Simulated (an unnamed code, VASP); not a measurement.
One calculation of TePt, two programs

The input INCAR:

```
ALGO = Normal ; EDIFF = 1E-7
ENCUT = 520 ; GGA = PS
ISIF = 2 ; ISMEAR = -1
LASPH = True ; LCHARG = False
LREAL = False ; LWAVE = False
NBANDS = 24 ; NELM = 80
PREC = Accurate ; SIGMA = 0.05
```

File KPOINTS:

```
k-points
0
Gamma
  8 8 8
```

POSCAR

```
TePt
1.0
    2.0204302308      1.1664959376      6.7916751456
   -2.0204302308      1.1664959376      6.7916751456
    0.0000000000     -2.3329918752      6.7916751456
Pt Te
2 2
Direct
    0.1296666667      0.1296666667      0.1296666667
    0.8703333333      0.8703333333      0.8703333333
    0.4020000000      0.4020000000      0.4020000000
    0.5980000000      0.5980000000      0.5980000000
```

input.yaml

```yaml
crystal:
  lattice:
    - [2.0204302308, 1.1664959376, 6.7916751456]
    - [-2.0204302308, 1.1664959376, 6.7916751456]
    - [0.0, -2.3329918752, 6.7916751456]
  atoms:
    - { symbol: Pt, position: [0.1296666667, 0.1296666667, 0.1296666667] }
    - { symbol: Pt, position: [0.8703333333, 0.8703333333, 0.8703333333] }
    - { symbol: Te, position: [0.402, 0.402, 0.402] }
    - { symbol: Te, position: [0.598, 0.598, 0.598] }
kpoints:
  mp_grid: { grid: [8, 8, 8] }
scf:
  occupations: { method: fermi_dirac, width: 0.05 }
hamiltonian:
  xc: pbesol
  pseudopotentials: { kind: all_electron, lapw: { basis_error: 0.001 } }
output:
  forces: true
  stress: true
  eigenvalues: true
```

Change from the starting cell: volume scaled by 1.06.

Alike in both runs: task single point; functional PBEsol; k mesh 8 × 8 × 8; occupations fermi-dirac, width 0.05 eV; no spin polarisation.

|  | VASP | unnamed code |
| --- | --- | --- |
| version | VASP 6.6.1 | unnamed code |
| potentials or method | VASP PAW PBE potentials, release 64 (Pt, Te), cutoff 520 eV | all-electron LAPW, scalar-relativistic |

|  | VASP | unnamed code | unnamed code less VASP |
| --- | --- | --- | --- |
| gap on the k mesh at the Fermi level (eV) | none | none | - |
| pressure (GPa) | -7.0 | -6.9 | +0.15 |
| traceless stress, the component that is largest in VASP (GPa) | 1.07 | 1.04 | -0.026 |
| rms of the force components (eV/Å) | 0.239 | 0.236 | -0.0027 |

VASP's potentials were made for PBE, not for PBEsol. Atom by atom the forces differ by 0.003 eV/Å (rms over components). A gap of «none» marks a metal or a gap that the smearing closes. The unnamed code ran all-electron here, and VASP with PAW potentials.

Neither program's run includes spin-orbit coupling.

How long it took:

|  | VASP | unnamed code |
| --- | --- | --- |
| wall time | not given | 71 s |
| run on | 1 core | 2 threads |
| processor | Intel Xeon Platinum 8488C (Sapphire Rapids) | Arm Neoverse V2 |
| launch command | `mpirun -np 1 vasp_std > vasp.out` | `dft run input.yaml --threads 2 --pin off --max-ram 8192MiB --backend cpu --events-out ev --progress --plain --runs-dir out` |

Each run was timed once on a shared host, so it is rough. A run may also have computed things that aren't shown. The unnamed code was a development build.
